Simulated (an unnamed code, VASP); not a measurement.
One calculation of K, two programs

INCAR

```
PREC = Accurate
ENCUT = 600
EDIFF = 1E-6
ISMEAR = 0
SIGMA = 0.1
LREAL = False
LASPH = True
NELM = 100
ALGO = Fast
ISIF = 3
LWAVE = False
LCHARG = False
GGA = PE
IBRION = 2
NSW = 90
EDIFFG = -0.04
```

File KPOINTS:

```
Automatic mesh
0
Gamma
  4 4 4
```

File POSCAR:

```
K
1.0
    7.3206508685      0.0000000000      0.0000000000
    0.0000000000      7.3206508685      0.0000000000
    0.0000000000      0.0000000000      6.9398893392
K
4
Direct
    0.3333300000      0.3333300000      0.5000000000
    0.3333300000      0.6666700000      0.0000000000
    0.6666700000      0.3333300000      0.0000000000
    0.6666700000      0.6666700000      0.5000000000
```

Input for the unnamed code:

```yaml
crystal:
  lattice:
    - [7.3206508685, 0.0, 0.0]
    - [0.0, 7.3206508685, 0.0]
    - [0.0, 0.0, 6.9398893392]
  atoms:
    - { symbol: K, position: [0.33333, 0.33333, 0.5] }
    - { symbol: K, position: [0.33333, 0.66667, 0.0] }
    - { symbol: K, position: [0.66667, 0.33333, 0.0] }
    - { symbol: K, position: [0.66667, 0.66667, 0.5] }
basis:
  ecutwfc: 420
kpoints:
  mp_grid: { grid: [4, 4, 4] }
hamiltonian:
  xc: pbe
scf:
  occupations: { method: gaussian, width: 0.1 }
  lower_state_search: "off"
output:
  forces: true
  stress: true
  eigenvalues: true
relax:
  adjacent_minimum: "off"
  f_tol: 0.04
  max_steps: 70
  cell: { stress_tol: 0.4 }
```

Alike in both runs: task relaxation of cell and atoms; functional PBE; k mesh 4 × 4 × 4; occupations gaussian, width 0.1 eV; no spin polarisation.

```csv
,VASP,unnamed code
version,VASP 6.6.1,unnamed code
potentials or method,"VASP PAW PBE potentials, release 64 (K_sv), cutoff 600 eV","scalar-relativistic, plane waves, PAW"
valence electrons in the cell,36,36
```

VASP gave:

```
gap on the k mesh at the Fermi level, each at its own relaxed structure (eV) : none
relaxed volume (Å³/atom)                                                     : 74.09
relaxed cell length with the largest relative difference (Å)                 : 5.859
```

**Question.** Which values does the unnamed code return?

**Answer.** gap on the k mesh at the Fermi level, each at its own relaxed structure (eV): none; relaxed volume (Å³/atom): 74.07; relaxed cell length with the largest relative difference (Å): 6.538.

A gap of «none» marks a metal or a gap that the smearing closes. One of these differences is far larger than is usual between the two programs; its cause wasn't traced.

Noted on VASP's run: the volume moved by over 15 %.
